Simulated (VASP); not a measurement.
# ZnNi (P4/mmm) in VASP: single point with LDA

Aim: the single point of ZnNi with LDA.

Program: VASP 6.6.1. These are calculated values, not measurements. Logs are shortened: lines on timing, memory, paths and dates and some standing lists are left out, and cuts for length are marked.

### Step 1. The cell of the first run

It takes space group P4/mmm (No. 123, tetragonal). Conventional cell: a = 2.634 Å, b = 2.634 Å, c = 3.184 Å, α = 90.00°, β = 90.00°, γ = 90.00°. Zn (site symmetry 4/mmm) has 8 Ni at 2.45 Å and 6 Zn at 2.63 to 3.18 Å within 3.2 Å. Within 3.2 Å of Ni (site symmetry 4/mmm) lie 8 Zn at 2.45 Å and 6 Ni at 2.63 to 3.18 Å.

### Step 2. Single point, LDA

File INCAR:

```
SYSTEM = ZnNi
ALGO = Normal
EDIFF = 1E-6
ENCUT = 600
GGA_COMPAT = .False.
ISIF = 2
ISMEAR = 0
LASPH = .True.
LCHARG = .False.
LREAL = .False.
LWAVE = .False.
NBANDS = 18
NELM = 120
PREC = Accurate
SIGMA = 0.1
```

File KPOINTS:

```
k-points
0
Gamma
  8 8 6
  0 0 0
```

File POSCAR:

```
ZnNi
1.0
    2.6338521845      0.0000000000      0.0000000000
    0.0000000000      2.6338521845      0.0000000000
    0.0000000000      0.0000000000      3.1841450343
Zn Ni
1 1
Direct
    0.5000000000      0.5000000000      0.5000000000
    0.0000000000      0.0000000000      0.0000000000
```

Potentials or basis: VASP PAW LDA potentials, release 64 (Zn, Ni).

The run is started by

```bash
> cat potpaw_LDA.64/Zn/POTCAR potpaw_LDA.64/Ni/POTCAR > POTCAR
> mpirun -np 1 vasp_std > vasp.out
```

OUTCAR:

```text
SYSTEM = ZnNi
   EDIFF = 1E-6
   ENCUT = 600
   ISIF = 2
   ISMEAR = 0
   LASPH = .True.
   LREAL = .False.
   NELM = 120
   PREC = Accurate

 ion  position               nearest neighbor table
   1  0.500  0.500  0.500-   2 2.45   2 2.45   2 2.45   2 2.45   2 2.45   2 2.45   2 2.45   2 2.45

   2  0.000  0.000  0.000-   1 2.45   1 2.45   1 2.45   1 2.45   1 2.45   1 2.45   1 2.45   1 2.45

  LATTYP: Found a simple tetragonal cell.
 ALAT       =     2.6338521845
 C/A-ratio  =     1.2089308022

  Lattice vectors:

 A1 = (   2.6338521845,   0.0000000000,   0.0000000000)
 A2 = (   0.0000000000,   2.6338521845,   0.0000000000)
 A3 = (   0.0000000000,   0.0000000000,   3.1841450343)

Analysis of symmetry for initial positions (statically):
=====================================================================
 Subroutine PRICEL returns:
 Original cell was already a primitive cell.

 Routine SETGRP: Setting up the symmetry group for a
 simple tetragonal supercell.

 Subroutine GETGRP returns: Found 16 space group operations
 (whereof 16 operations were pure point group operations)
 out of a pool of 16 trial point group operations.

The static configuration has the point symmetry D_4h.

Analysis of symmetry for dynamics (positions and initial velocities):
=====================================================================
 Subroutine PRICEL returns:
 Original cell was already a primitive cell.

 Routine SETGRP: Setting up the symmetry group for a
 simple tetragonal supercell.

 Subroutine GETGRP returns: Found 16 space group operations
 (whereof 16 operations were pure point group operations)
 out of a pool of 16 trial point group operations.

The dynamic configuration has the point symmetry D_4h.

 Subroutine INISYM returns: Found 16 space group operations
 (whereof 16 operations are pure point group operations),
 and found     1 'primitive' translations

----------------------------------------------------------------------------------------

                                     Primitive cell

  volume of cell :      22.0890

  direct lattice vectors                    reciprocal lattice vectors
     2.633852184  0.000000000  0.000000000     0.379672028  0.000000000  0.000000000
     0.000000000  2.633852184  0.000000000     0.000000000  0.379672028  0.000000000
     0.000000000  0.000000000  3.184145034     0.000000000  0.000000000  0.314056046

  length of vectors
     2.633852184  2.633852184  3.184145034     0.379672028  0.379672028  0.314056046

  position of ions in fractional coordinates (direct lattice)
     0.500000000  0.500000000  0.500000000
     0.000000000  0.000000000  0.000000000

[... 78 lines left out ...]
   EDIFFG = 0.1E-04   stopping-criterion for IOM
   NSW    =      0    number of steps for IOM
   IBRION =     -1    ionic relax: 0-MD 1-quasi-New 2-CG
   NFREE  =      0    steps in history (QN), initial steepest desc. (CG)
   ISIF   =      2    stress and relaxation
   ISYM   =      2    0-nonsym 1-usesym 2-fastsym
   POTIM  = 0.5000    time-step for ionic-motion
   TEBEG  =    0.0;   TEEND  =   0.0 temperature during run
   PSTRESS=    0.0 pullay stress
   NELECT =      22.0000    total number of electrons
   NUPDOWN=      -1.0000    fix difference up-down
   EMIN   =  10.00;   EMAX   =-10.00  energy-range for DOS
   EFERMI =   0.00;   METHOD = LEGACY
   ISMEAR =     0;   SIGMA  =   0.10  broadening in eV -4-tet -1-fermi 0-gaus
   EFERMI_NEDOS =   21; number of points for ismear=-14 and -15
   IALGO  =     38    algorithm
   IMIX   =      4    mixing-type and parameters
     AMIX     =   0.40;   BMIX     =  1.00
     AMIX_MAG =   1.60;   BMIX_MAG =  1.00
  volume/ion in A,a.u.               =      11.04        74.53
  Fermi-wavevector in a.u.,A,eV,Ry     =   1.634897  3.089508 36.366871  2.672890
  Thomas-Fermi vector in A             =   2.726460
   LORBIT       =      0    0 simple, 1 ext, 2 COOP (PROOUT), +10 PAW based schemes
   GGA     = CA    functional components
   LHFCALC =     F    Hartree Fock is set to
   AEXX    =    0.0000 exact exchange contribution
   IVDW    =     0    specifies the selected vdW correction
   LEPSILON=     F    determine dielectric tensor
   LRPA    =     F    only Hartree local field effects (RPA)
 non-spin polarized calculation
 Gauss-broadening in eV      SIGMA  =   0.10
  energy-cutoff  :      600.00
  volume of cell :       22.09
 maximum number of plane-waves:       752
 NGX is ok and might be reduce to    24

 number of electron      22.0000000 magnetization

 Free energy of the ion-electron system (eV)
  ---------------------------------------------------
  ext. energy  EPLUGINS =         0.00000000
  ---------------------------------------------------
  free energy    TOTEN  =        -9.06696846 eV

  energy without entropy =       -9.06461741  energy(sigma->0) =       -9.06579293

 E-fermi :   6.7612     XC(G=0): -13.5942

 val. band max:        6.7166877645   @ k =   0.5000   0.0000   0.3333
 cond. band min:       6.7787726195   @ k =   0.1250   0.1250   0.3333
 fundamental gap:      0.0620848550
 Fermi energy:         6.7612196024

 k-point     1 :       0.0000    0.0000    0.0000
  band No.  band energies     occupation
      1      -3.9617      2.00000
      2      -1.3022      2.00000
      3      -1.2061      2.00000
      4      -0.2906      2.00000
      5      -0.2906      2.00000
      6      -0.0638      2.00000
[... 481 lines left out ...]
      5      -0.3195      2.00000
      6       2.1680      2.00000
[... 10 lines left out ...]
     17      23.5797      0.00000
     18      24.7823      0.00000

 [... further k-points ...]

------------------------ aborting loop because EDIFF is reached ----------------------------------------

  FORCE on cell =-STRESS in cart. coord.  units (eV):
  Direction    XX          YY          ZZ          XY          YZ          ZX
  --------------------------------------------------------------------------------------
  -------------------------------------------------------------------------------------
  Total        0.0974532      0.0974532      0.1289247      0.0000000     -0.0000000      0.0000000
  in kB        7.0685593      7.0685593      9.3512774      0.0000000     -0.0000000      0.0000000
  external PRESSURE =       7.8294653 kB  Pullay stress =       0.0000000 kB

 VOLUME and BASIS-vectors are now :
 -----------------------------------------------------------------------------
  energy-cutoff  :      600.00
  volume of cell :       22.09
      direct lattice vectors                 reciprocal lattice vectors
     2.633852184  0.000000000  0.000000000     0.379672028  0.000000000  0.000000000
     0.000000000  2.633852184  0.000000000     0.000000000  0.379672028  0.000000000
     0.000000000  0.000000000  3.184145034     0.000000000  0.000000000  0.314056046

 POSITION                                       TOTAL-FORCE (eV/Angst)
 -----------------------------------------------------------------------------------
      1.31693      1.31693      1.59207         0.000000      0.000000      0.000000
      0.00000      0.00000      0.00000         0.000000      0.000000      0.000000
 -----------------------------------------------------------------------------------
    total drift:                                0.000000      0.000000     -0.000000

  FREE ENERGIE OF THE ION-ELECTRON SYSTEM (eV)
  ---------------------------------------------------
  free  energy   TOTEN  =        -9.0669684563 eV

  energy  without entropy=       -9.0646174101  energy(sigma->0) =       -9.06579293
```

stdout:

```text
POSCAR found type information on POSCAR ZnNi
 POSCAR found :  2 types and       2 ions
 scaLAPACK will be used
 LDA part: xc-table for (Slater(with rela. corr.)+CA(PZ))
 , standard interpolation
 POSCAR, INCAR and KPOINTS ok, starting setup
 FFT: planning ... GRIDC
 FFT: planning ... GRID_SOFT
 FFT: planning ... GRID
 WAVECAR not read
 entering main loop
```

Wall time 13 s (1 thread of Intel Xeon 8481C, shared host); peak memory 0.15 GiB.

Results:

```
Free energy            : -9.0670 eV
Pressure               : 0.8 GPa
Band gap on the k mesh : zero (bands 11 and 12 overlap by 6.61 eV)
```

The gap in the log of VASP goes by the Fermi energy; the results here count the filled bands.